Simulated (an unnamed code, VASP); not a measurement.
# SnO in VASP and in the unnamed code

INCAR

```
  PREC = Accurate
  ENCUT = 520
  EDIFF = 1E-6
  ISMEAR = 0
  SIGMA = 0.15
  LREAL = False
  LASPH = True
  NELM = 60
  ALGO = Normal
  ISIF = 2
  LWAVE = False
  LCHARG = True
  GGA = PS
  LELF = True
  LVHAR = True
  NBANDS = 28
```

File KPOINTS:

```
Automatic mesh
0
Gamma
  10 10 8
```

Contents of POSCAR:

```
SnO
1.0
    3.5383000000      0.0000000000      0.0000000000
    0.0000000000      3.5383000000      0.0000000000
    0.0000000000      0.0000000000      4.4649000000
Sn O
2 2
Direct
    0.0000000000      0.5000000000      0.2425296443
    0.5000000000      0.0000000000      0.7574703557
    0.0000000000      0.0000000000      0.0000000000
    0.5000000000      0.5000000000      0.0000000000
```

Input for the unnamed code:

```yaml
crystal:
  lattice:
    - [3.5383, 0.0, 0.0]
    - [0.0, 3.5383, 0.0]
    - [0.0, 0.0, 4.4649]
  atoms:
    - { symbol: Sn, position: [0.0, 0.5, 0.2425296443] }
    - { symbol: Sn, position: [0.5, 0.0, 0.7574703557] }
    - { symbol: O, position: [0.0, 0.0, 0.0] }
    - { symbol: O, position: [0.5, 0.5, 0.0] }
basis:
  ecutwfc: 520.0
kpoints:
  mp_grid: { grid: [10, 10, 8] }
hamiltonian:
  xc: pbesol
scf:
  occupations: { method: gaussian, width: 0.15 }
output:
  forces: true
  stress: true
  eigenvalues: true
```

Alike in both runs: task single point; functional PBEsol; k mesh 10 × 10 × 8; occupations gaussian, width 0.15 eV; no spin polarisation.

|  | VASP | unnamed code |
| --- | --- | --- |
| version | VASP 6.6.1 | unnamed code |
| potentials or method | VASP PAW PBE potentials, release 64 (Sn_d, O) | scalar-relativistic, plane waves, PAW |
| plane-wave cutoff (eV) | 520 | 520 |
| valence electrons in the cell | 40 | 40 |

The unnamed code gave:

```
gap on the k mesh at the Fermi level (eV) : none
rms of the force components (eV/Å)        : 1.566
```

Question: Which values does VASP return?

Answer: gap on the k mesh at the Fermi level (eV): none; rms of the force components (eV/Å): 1.627.

VASP's potentials were made for PBE, not for PBEsol. Atom by atom the forces differ by 0.060 eV/Å (rms over components). A gap of «none» marks a metal or a gap that the smearing closes.

Cost of the runs:

- unnamed code: 9.9 s of wall time on 1 thread of an Intel Xeon Platinum 8259CL (Skylake/Cascade Lake), started by `dft run input.yaml --threads 1 --pin off --max-ram 2048MiB --backend cpu --events-out ev --progress --plain --runs-dir out`.

Each run was timed once on a host shared with other jobs, which can slow it. A time includes anything else that the run computed. The unnamed code was a development build.
